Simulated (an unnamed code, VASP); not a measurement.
**One calculation of SrAlO, two programs**

```
Sr Al O
1.0
    -0.01000    4.38605   -0.00294
    -0.00703   -0.00322    7.04767
     9.18934   -0.01701   -0.00926
Sr Al O
4 4 4
Direct
  0.74916 0.61292 0.36074
  0.25075 0.11288 0.13947
  0.74909 0.88706 0.86044
  0.25098 0.38699 0.63940
  0.74975 0.09370 0.46534
  0.25037 0.59378 0.03428
  0.74980 0.40614 0.96564
  0.25014 0.90653 0.53451
  0.75002 0.33713 0.51699
  0.24997 0.83693 0.98260
  0.74991 0.16298 0.01733
  0.25006 0.66296 0.48326
```

Change from the starting cell: cell x1, atoms moved at random (sigma 0.15 Å) and cell strained at random (1.5 %), then relaxed without symmetry.

Alike in both runs: functional PBE; k mesh 6 × 4 × 4; occupations gaussian, width 0.2 eV; no spin polarisation.

The unnamed code relaxed the structure, and its values are those at the end. VASP's run is a single point on that final structure, the one shown.

|  | VASP | unnamed code |
| --- | --- | --- |
| version | VASP 6.6.1 | unnamed code |
| potentials or method | VASP PAW PBE potentials, release 64 (Sr_sv, Al, O) | scalar-relativistic, plane waves, PAW |
| plane-wave cutoff (eV) | 520 | 420 |
| valence electrons in the cell | 76 | 76 |

```csv
,VASP,unnamed code,unnamed code less VASP
gap on the k mesh at the Fermi level (eV),none,none,-
pressure (GPa),0.3,0.1,-0.21
rms of the force components (eV/Å),0.022,0.003,-0.0191
```

A gap of «none» marks a metal or a gap that the smearing closes. The functional is the same, so the differences come from potentials, cutoffs and numerics.

Run times:

- unnamed code: 5.9 min of wall time on 1 thread of an Intel Xeon 6975P-C (Granite Rapids), started by `dft run input.yaml --threads 1 --pin off --max-ram 2560MiB --backend cpu --events-out ev --progress --plain --runs-dir out`.

Each time is that of a single run on a host shared with other jobs, which can slow it. The unnamed code's time covers its whole relaxation, of 8 steps. The unnamed code was a development build. These times show the scale of the cost.
